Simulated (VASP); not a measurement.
Write the native input for VASP 6.6.1 that does the following.

```
Task                   : single point
Functional             : PBE
Potentials or basis    : VASP PAW PBE potentials, release 64 (As)
Cutoff                 : 520 eV
k mesh                 : 4 × 4 × 4
Occupations            : gaussian, width 0.1 eV
Spin                   : no spin polarisation
Dipole correction      : no
Further INCAR settings : ALGO = Normal; EDIFF = 1e-07; NBANDS = 18
```

The structure of As lies in POSCAR:

```
As
1.0
   -2.7483155000      2.7483155000      2.7483155000
    2.7483155000     -2.7483155000      2.7483155000
    2.7483155000      2.7483155000     -2.7483155000
As
4
Direct
    0.1433936700      0.1433936700      0.1433936700
    0.5000000000      0.0000000000      0.3566063300
    0.0000000000      0.3566063300      0.5000000000
    0.3566063300      0.5000000000      0.0000000000
```

The cell was generated, and may not be a known phase.

One way to write it, as run:

INCAR

```
SYSTEM = As
  PREC = Accurate
  ENCUT = 520
  EDIFF = 1E-7
  ISMEAR = 0
  SIGMA = 0.1
  LREAL = .FALSE.
  LASPH = .TRUE.
  NELM = 60
  ALGO = Normal
  ISIF = 2
  LWAVE = .FALSE.
  LCHARG = .TRUE.
  GGA = PE
  LELF = .TRUE.
  LVHAR = .TRUE.
  NBANDS = 18
```

KPOINTS

```
regular mesh
0
G
  4 4 4
  0 0 0
```

Potentials or basis: VASP PAW PBE potentials, release 64 (As).

The run is started by

```console
$ cat potpaw_PBE.64/As/POTCAR > POTCAR
$ mpirun -np 1 vasp_std > vasp.out
```

It gave:

```json
{"Pressure": "48.2 GPa", "Largest force": "6.014 eV/Å", "Band gap on the k mesh": "1.43 eV"}
```

Caveat: the cell stands under pressure; forces of over 1 eV/Å act on the atoms, so gaps and moduli don't describe the material at rest.

It took 11 s on 1 thread of AMD EPYC 9R45 96-Core Processor (Zen 5), with other jobs on the host, peak memory 0.16 GiB.
